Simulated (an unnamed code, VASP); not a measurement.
**In3Se: VASP beside the unnamed code**

The input INCAR:

```
SYSTEM = In3Se
ALGO = Normal
EDIFF = 1E-6
ENCUT = 520
GGA = PS
ISIF = 2
ISMEAR = 0
LASPH = .TRUE.
LCHARG = .FALSE.
LREAL = .FALSE.
LWAVE = .FALSE.
NBANDS = 30
NELM = 100
PREC = Accurate
SIGMA = 0.1
```

KPOINTS

```
k-points
0
G
  4 4 4
  0 0 0
```

Contents of POSCAR:

```
In3Se
1.0
    4.7937309883     -0.0010392344      0.0035528640
   -0.0010392344      4.8027233654     -0.0167690621
    0.0035528640     -0.0167690621      4.7742928897
In Se
3 1
Direct
   -0.0016971394      0.5059387232      0.4904018631
    0.4916757581     -0.0037270354      0.4923255439
    0.4998088013      0.4980509728     -0.0035194149
   -0.0060098120     -0.0035348163     -0.0103759147
```

Input for the unnamed code:

```yaml
crystal:
  lattice:
    - [4.7937309883, -0.0010392344, 0.003552864]
    - [-0.0010392344, 4.8027233654, -0.0167690621]
    - [0.003552864, -0.0167690621, 4.7742928897]
  atoms:
    - { symbol: In, position: [-0.0016971394, 0.5059387232, 0.4904018631] }
    - { symbol: In, position: [0.4916757581, -0.0037270354, 0.4923255439] }
    - { symbol: In, position: [0.4998088013, 0.4980509728, -0.0035194149] }
    - { symbol: Se, position: [-0.006009812, -0.0035348163, -0.0103759147] }
basis:
  ecutwfc: 420
kpoints:
  mp_grid: { grid: [4, 4, 4] }
hamiltonian:
  xc: pbesol
scf:
  occupations: { method: gaussian, width: 0.1 }
output:
  forces: true
  stress: true
  eigenvalues: true
```

Change from the starting cell: kmesh displaced: [4, 4, 4] Gamma-centred.

Alike in both runs: task single point; functional PBEsol; k mesh 4 × 4 × 4; occupations gaussian, width 0.1 eV; no spin polarisation.

|  | VASP | unnamed code |
| --- | --- | --- |
| version | VASP 6.6.1 | unnamed code |
| potentials or method | VASP PAW PBE potentials, release 64 (In_d, Se), cutoff 520 eV | scalar-relativistic, plane waves, PAW |
| valence electrons in the cell | 45 | 55 |

|  | VASP | unnamed code | unnamed code less VASP |
| --- | --- | --- | --- |
| gap on the k mesh at the Fermi level (eV) | none | none | - |
| pressure (GPa) | -2.6 | -2.5 | +0.02 |
| traceless stress, the component that is largest in VASP (GPa) | -0.15 | -0.15 | 0.000 |
| rms of the force components (eV/Å) | 0.030 | 0.031 | 0.0000 |

VASP's potentials were made for PBE, not for PBEsol. Atom by atom the forces differ by 0.000 eV/Å (rms over components). A gap of «none» marks a metal or a gap that the smearing closes. VASP's potentials hold 45 valence electrons a cell and the unnamed code's 55, so a difference there can come from the potentials and not from the codes.

Cost of the runs:

- unnamed code: 11 s of wall time on 1 thread of an Arm Neoverse V2, started by `dft run input.yaml --threads 1 --pin off --max-ram 2560MiB --backend cpu --events-out ev --progress --plain --runs-dir out`.

Each run was timed once on a shared host, so it is rough. A time includes anything else that the run computed. The unnamed code was a development build.
